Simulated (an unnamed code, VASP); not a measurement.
## C: VASP beside the unnamed code

```xyz
2
Lattice="0.0000 1.7834 1.7299 1.7834 0.0000 1.7299 1.7834 1.7834 0.0000" Properties=species:S:1:pos:R:3 pbc="T T T"
C     1.7834    1.7834    1.7299
C     2.6751    2.6751    2.5948
```

Change from the starting cell: strain +0.000 along x and y, -0.030 along z, atoms carried along.

Alike in both runs: task single point; functional r2SCAN; k mesh 12 × 12 × 12; occupations gaussian, width 0.05 eV; no spin polarisation.

```csv
,VASP,unnamed code
version,VASP 6.6.1,unnamed code
potentials or method,"VASP PAW PBE potentials, release 64 (C_h)","scalar-relativistic, plane waves, PAW"
plane-wave cutoff (eV),1430,500
valence electrons in the cell,8,8
```

|  | VASP | unnamed code | unnamed code less VASP |
| --- | --- | --- | --- |
| gap on the k mesh at the Fermi level (eV) | 3.63 | 3.63 | -0.002 |
| least direct gap on the mesh (eV) | 5.38 | 5.38 | +0.001 |
| pressure (GPa) | 11.2 | 11.8 | +0.66 |
| traceless stress, the component that is largest in VASP (GPa) | 20.08 | 20.03 | -0.050 |

VASP's potentials were made for PBE, not for r2SCAN.
